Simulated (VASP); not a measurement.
A run of VASP 6.6.1 is set up as follows.

File POSCAR:

```
Mo
1.0
    2.7360660955      0.0000000000      0.0000000000
   -1.3680330477      2.3695027451      0.0000000000
    0.0000000000      0.0000000000      4.9098741954
Mo
2
Direct
    0.3333333333      0.6666666667      0.2500000000
    0.6666666667      0.3333333333      0.7500000000
```

File INCAR.step1:

```
PREC     = Accurate       # precision mode
ENCUT    = 550            # plane-wave cutoff, eV
ISMEAR   = 0              # smearing method
SIGMA    = 0.1            # smearing width, eV
LREAL    = False          # projectors in reciprocal space
LASPH    = True           # aspherical terms in the spheres
NELM     = 120            # most SCF steps
NBANDS   = 21             # bands
GGA      = PE             # functional
ALGO     = Normal         # electronic algorithm
EDIFF    = 1E-5           # SCF threshold, eV
LWAVE    = True           # write WAVECAR
LCHARG   = False          # write CHGCAR
GGA_COMPAT= False
```

The input INCAR.step2:

```
PREC     = Accurate       # precision mode
ENCUT    = 550            # plane-wave cutoff, eV
EDIFF    = 1E-6           # SCF threshold, eV
ISMEAR   = 0              # smearing method
SIGMA    = 0.1            # smearing width, eV
LREAL    = False          # projectors in reciprocal space
LASPH    = True           # aspherical terms in the spheres
NELM     = 120            # most SCF steps
ALGO     = Normal         # electronic algorithm
ISIF     = 2              # what is computed and relaxed
LWAVE    = False          # write WAVECAR
LCHARG   = False          # write CHGCAR
METAGGA  = R2SCAN         # meta-GGA
LMIXTAU  = True         
NBANDS   = 21             # bands
ISTART   = 1            
GGA_COMPAT= False
```

KPOINTS

```
regular mesh
0
Gamma
  9 9 4
```

Potentials or basis: VASP PAW PBE potentials, release 64 (Mo_sv).

Run with:

```sh
$ cat potpaw_PBE.64/Mo_sv/POTCAR > POTCAR
$ cp INCAR.step1 INCAR
$ mpirun -np 1 vasp_std > vasp.out
$ cp INCAR.step2 INCAR
$ mpirun -np 1 vasp_std > vasp.out
```

**Question.** Estimate the band gap on the k mesh.

**Answer.** Zero (bands 14 and 15 overlap by 2.07 eV).

**Question.** Estimate the pressure.

**Answer.** 1.0 GPa.

Stress tensor (GPa, compression positive):
```
1.03 0.00 0.00
0.00 1.03 0.00
0.00 0.00 0.92
```

Caveat: the PAW data sets were made with another functional, which shifts forces and pressure a little.

Cost: the r2SCAN single point behind this (2 atoms in its input) needed 50 s of wall time on one MPI rank of Intel Xeon 6975P-C (Granite Rapids). The host was shared with other jobs, which can slow a run.
